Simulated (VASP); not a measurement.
Wanted: the native input for a VASP 6.6.1 run.

```
Task                   : single point
Functional             : PBE
Potentials or basis    : VASP PAW PBE potentials, release 64 (Fe, Pt)
Cutoff                 : 520 eV
k mesh                 : 18 × 18 × 18
Occupations            : gaussian, width 0.1 eV
Spin                   : collinear spin, ferromagnetic start
Starting moments       : [3.43, 0.43] μB
Dipole correction      : no
Further INCAR settings : ALGO = Normal; EDIFF = 1e-07; NBANDS = 20
```

The structure of FePt lies in POSCAR:

```
FePt
1.0
    3.0588332647      0.0000000000      0.0000000000
    0.0000000000      3.0588332647      0.0000000000
    0.0000000000      0.0000000000      3.0588332647
Fe Pt
1 1
Direct
    0.0000000000      0.0000000000      0.0000000000
    0.5000000000      0.5000000000      0.5000000000
```

These files were run (other wordings do the same):

INCAR

```
ALGO     = Normal         # electronic algorithm
EDIFF    = 1E-7           # SCF threshold, eV
ENCUT    = 520            # plane-wave cutoff, eV
GGA      = PE             # functional
ISIF     = 2              # what is computed and relaxed
ISMEAR   = 0              # smearing method
ISPIN    = 2              # spin polarisation
LASPH    = True           # aspherical terms in the spheres
LCHARG   = False          # write CHGCAR
LMAXMIX  = 4              # l up to which the mixer works
LORBIT   = 11             # projections on sites
LREAL    = False          # projectors in reciprocal space
LWAVE    = False          # write WAVECAR
MAGMOM   = 3.43 0.43      # initial moments
NBANDS   = 20             # bands
NELM     = 150            # most SCF steps
PREC     = Accurate       # precision mode
SIGMA    = 0.1            # smearing width, eV
```

KPOINTS

```
k-points
0
Gamma
  18 18 18
```

Potentials or basis: VASP PAW PBE potentials, release 64 (Fe, Pt).

The run is started by

```console
$ cat potpaw_PBE.64/Fe/POTCAR potpaw_PBE.64/Pt/POTCAR > POTCAR
$ mpirun -np 1 vasp_std > vasp.out
```

Results of the run:

```json
{
  "Pressure": "-0.5 GPa",
  "Net moment": "3.42 μB per cell",
  "Site moments": "Fe +3.03; Pt +0.34 μB",
  "Valence electrons inside the program's atomic spheres": "Fe 6.95; Pt 9.32"
}
```

Run time: 2 min on 1 thread of AMD EPYC 7R13 (shared host), peak memory 0.31 GiB.
